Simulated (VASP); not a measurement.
Wanted: the native input for a VASP 6.6.1 run.

```yaml
Task: single point
Functional: r2SCAN
Potentials_or_basis: VASP PAW PBE potentials, release 64 (Mg, Se)
Cutoff: 660 eV
k_mesh: 4 × 4 × 4
Occupations: gaussian, width 0.01 eV
Spin: no spin polarisation
Dipole_correction: no
Further_INCAR_settings: ALGO = Normal; EDIFF = 1e-06; NBANDS = 11
```

The system is MgSe.

```
CELL_PARAMETERS angstrom
0.00000 2.73628 2.73628
2.73628 0.00000 2.73628
2.73628 2.73628 0.00000
ATOMIC_POSITIONS crystal
Mg 0.00000 0.00000 0.00000
Se 0.50000 0.50000 0.50000
```

The input as run:

POSCAR

```
MgSe
1.0
    0.0000000000      2.7362756103      2.7362756103
    2.7362756103      0.0000000000      2.7362756103
    2.7362756103      2.7362756103      0.0000000000
Mg Se
1 1
Direct
    0.0000000000      0.0000000000      0.0000000000
    0.5000000000      0.5000000000      0.5000000000
```

INCAR.step1

```
SYSTEM = MgSe
ALGO = Normal
EDIFF = 1E-5
ENCUT = 660
GGA = PE
GGA_COMPAT = .FALSE.
ISMEAR = 0
LASPH = .TRUE.
LCHARG = .FALSE.
LREAL = .FALSE.
LWAVE = .TRUE.
NBANDS = 11
NELM = 120
PREC = Accurate
SIGMA = 0.01
```

INCAR.step2

```
SYSTEM = MgSe
ALGO = Normal
EDIFF = 1E-6
ENCUT = 660
GGA_COMPAT = .FALSE.
ISIF = 2
ISMEAR = 0
ISTART = 1
LASPH = .TRUE.
LCHARG = .FALSE.
LMIXTAU = .TRUE.
LREAL = .FALSE.
LWAVE = .FALSE.
METAGGA = R2SCAN
NBANDS = 11
NELM = 120
PREC = Accurate
SIGMA = 0.01
```

KPOINTS

```
k-points
0
G
  4 4 4
  0 0 0
```

Potentials or basis: VASP PAW PBE potentials, release 64 (Mg, Se).

Run with:

```bash
$ cat potpaw_PBE.64/Mg/POTCAR potpaw_PBE.64/Se/POTCAR > POTCAR
$ cp INCAR.step1 INCAR
$ mpirun -np 1 vasp_std > vasp.out
$ cp INCAR.step2 INCAR
$ mpirun -np 1 vasp_std > vasp.out
```

It gave:

* Pressure: 0.1 GPa
* Band gap on the k mesh: 2.42 eV, indirect (least direct gap 3.40 eV)

Caveat: the k points lie up to 0.50 Å⁻¹ apart; the PAW data sets were made with another functional, which shifts forces and pressure a little.

Run time: 57 s on 1 thread of AMD EPYC 7R13, on a shared host, peak memory 0.15 GiB.
